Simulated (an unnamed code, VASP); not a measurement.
Co2Si in VASP and in the unnamed code

Contents of INCAR:

```
SYSTEM = Co2Si
  ALGO = Fast
  EDIFF = 1E-7
  EDIFFG = -0.01
  ENCUT = 600
  GGA = PE
  IBRION = 2
  ISIF = 3
  ISMEAR = 0
  LASPH = .TRUE.
  LCHARG = .FALSE.
  LREAL = .FALSE.
  LWAVE = .FALSE.
  NELM = 100
  NSW = 80
  PREC = Accurate
  SIGMA = 0.1
```

KPOINTS

```
k-points
0
G
  12 12 8
  0 0 0
```

The input POSCAR:

```
Co2Si
1.0
    3.9347165346      0.0000000000      0.0000000000
   -1.9673582673      3.4075644757      0.0000000000
    0.0000000000      0.0000000000      4.9271573201
Co Si
4 2
Direct
    0.6666666667      0.3333333333      0.2500000000
    0.0000000000      0.0000000000      0.5000000000
    0.0000000000      0.0000000000      0.0000000000
    0.3333333333      0.6666666667      0.7500000000
    0.3333333333      0.6666666667      0.2500000000
    0.6666666667      0.3333333333      0.7500000000
```

Input for the unnamed code:

```yaml
crystal:
  lattice:
    - [3.9347165346, 0.0, 0.0]
    - [-1.9673582673, 3.4075644757, 0.0]
    - [0.0, 0.0, 4.9271573201]
  atoms:
    - { symbol: Co, position: [0.6666666667, 0.3333333333, 0.25] }
    - { symbol: Co, position: [0.0, 0.0, 0.5] }
    - { symbol: Co, position: [0.0, 0.0, 0.0] }
    - { symbol: Co, position: [0.3333333333, 0.6666666667, 0.75] }
    - { symbol: Si, position: [0.3333333333, 0.6666666667, 0.25] }
    - { symbol: Si, position: [0.6666666667, 0.3333333333, 0.75] }
basis:
  ecutwfc: 420
kpoints:
  mp_grid: { grid: [12, 12, 8] }
hamiltonian:
  xc: pbe
scf:
  occupations: { method: gaussian, width: 0.1 }
output:
  forces: true
  stress: true
  eigenvalues: true
relax:
  adjacent_minimum: "off"
  f_tol: 0.01
  max_steps: 60
  cell: { stress_tol: 0.1 }
```

Alike in both runs: task relaxation of cell and atoms; functional PBE; k mesh 12 × 12 × 8; occupations gaussian, width 0.1 eV; no spin polarisation.

```csv
,VASP,unnamed code
version,VASP 6.6.1,unnamed code
potentials or method,"VASP PAW PBE potentials, release 64 (Co, Si)","scalar-relativistic, plane waves, PAW"
plane-wave cutoff (eV),600,420
valence electrons in the cell,44,76
```

```csv
,VASP,unnamed code,unnamed code less VASP
"gap on the k mesh at the Fermi level, each at its own relaxed structure (eV)",none,none,-
relaxed volume (Å³/atom),10.67,10.68,+0.012
relaxed length of the cell vector where the two differ most in proportion (Å),4.889,4.894,+0.0051
```

A gap of «none» marks a metal or a gap that the smearing closes. VASP's potentials hold 44 valence electrons a cell and the unnamed code's 76, so a difference there can come from the potentials and not from the codes.

Run times:

- unnamed code: 94 s of wall time on 1 thread of an Arm Neoverse V1, started by `dft run input.yaml --threads 1 --pin off --max-ram 2560MiB --backend cpu --events-out ev --progress --plain --runs-dir out`.

Each run was timed once on a host shared with other jobs, which can slow it. The unnamed code's time covers its whole relaxation, of 5 steps. The unnamed code was a development build. These times show the scale of the cost.
